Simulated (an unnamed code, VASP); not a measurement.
**Two plane-wave programs on BiS7**

Contents of INCAR:

```
  ALGO = Normal
  EDIFF = 1E-6
  EDIFFG = -0.08
  ENCUT = 600
  GGA = PE
  IBRION = 2
  ISIF = 3
  ISMEAR = 0
  LASPH = T
  LCHARG = F
  LREAL = F
  LWAVE = F
  NELM = 60
  NSW = 36
  PREC = Accurate
  SIGMA = 0.2
```

Contents of KPOINTS:

```
k-points
0
Gamma
  3 3 3
```

Contents of POSCAR:

```
BiS7
1.0
    5.8072491000      0.0000000000      0.0000000000
    0.0000000000      5.8072491000      0.0000000000
    0.0000000000      0.0000000000      6.5976382800
Bi S
1 7
Direct
    0.0000000000      0.0000000000      0.5000000000
    0.7099161800      0.2461281500      0.0000000000
    0.2900838200      0.7538718500      0.0000000000
    0.7538718500      0.7099161800      0.0000000000
    0.2461281500      0.2900838200      0.0000000000
    0.0000000000      0.5000000000      0.5000000000
    0.5000000000      0.0000000000      0.5000000000
    0.0000000000      0.0000000000      0.0000000000
```

Input for the unnamed code:

```yaml
crystal:
  lattice:
    - [5.8072491, 0.0, 0.0]
    - [0.0, 5.8072491, 0.0]
    - [0.0, 0.0, 6.59763828]
  atoms:
    - { symbol: Bi, position: [0.0, 0.0, 0.5] }
    - { symbol: S, position: [0.70991618, 0.24612815, 0.0] }
    - { symbol: S, position: [0.29008382, 0.75387185, 0.0] }
    - { symbol: S, position: [0.75387185, 0.70991618, 0.0] }
    - { symbol: S, position: [0.24612815, 0.29008382, 0.0] }
    - { symbol: S, position: [0.0, 0.5, 0.5] }
    - { symbol: S, position: [0.5, 0.0, 0.5] }
    - { symbol: S, position: [0.0, 0.0, 0.0] }
basis:
  ecutwfc: 420
kpoints:
  mp_grid: { grid: [3, 3, 3] }
hamiltonian:
  xc: pbe
scf:
  occupations: { method: gaussian, width: 0.2 }
  lower_state_search: "off"
output:
  forces: true
  stress: true
  eigenvalues: true
relax:
  adjacent_minimum: "off"
  f_tol: 0.08
  max_steps: 16
  cell: { stress_tol: 0.8 }
```

Alike in both runs: task relaxation of cell and atoms; functional PBE; k mesh 3 × 3 × 3; occupations gaussian, width 0.2 eV; no spin polarisation.

|  | VASP | unnamed code |
| --- | --- | --- |
| version | VASP 6.6.1 | unnamed code |
| potentials or method | VASP PAW PBE potentials, release 64 (Bi_d, S) | scalar-relativistic, plane waves, PAW |
| plane-wave cutoff (eV) | 600 | 420 |
| valence electrons in the cell | 57 | 57 |

|  | VASP | unnamed code | unnamed code less VASP |
| --- | --- | --- | --- |
| gap on the k mesh at the Fermi level, each at its own relaxed structure (eV) | none | none | - |
| relaxed volume (Å³/atom) | 23.09 | 23.25 | +0.160 |
| relaxed length of the cell vector where the two differ most in proportion (Å) | 5.705 | 5.718 | +0.0136 |

A gap of «none» marks a metal or a gap that the smearing closes.

The k mesh is coarse, so the values compare programs but aren't converged. Neither program's run includes spin-orbit coupling. Noted on VASP's run: the volume moved by over 15 %.

Run times:

|  | unnamed code | VASP |
| --- | --- | --- |
| wall time | 83 s | not given |
| run on | 1 thread | 1 core |
| processor | Intel Xeon at 2.7 GHz | Intel Xeon 8259CL |
| launch command | `dft run input.yaml --threads 1 --pin off --max-ram 2560MiB --backend cpu --events-out ev --progress --plain --runs-dir out` | `mpirun -np 1 vasp_std > vasp.out` |

Each run was timed once on a host shared with other jobs, which can slow it. The unnamed code's time covers its whole relaxation, of 13 steps. The unnamed code was a development build.
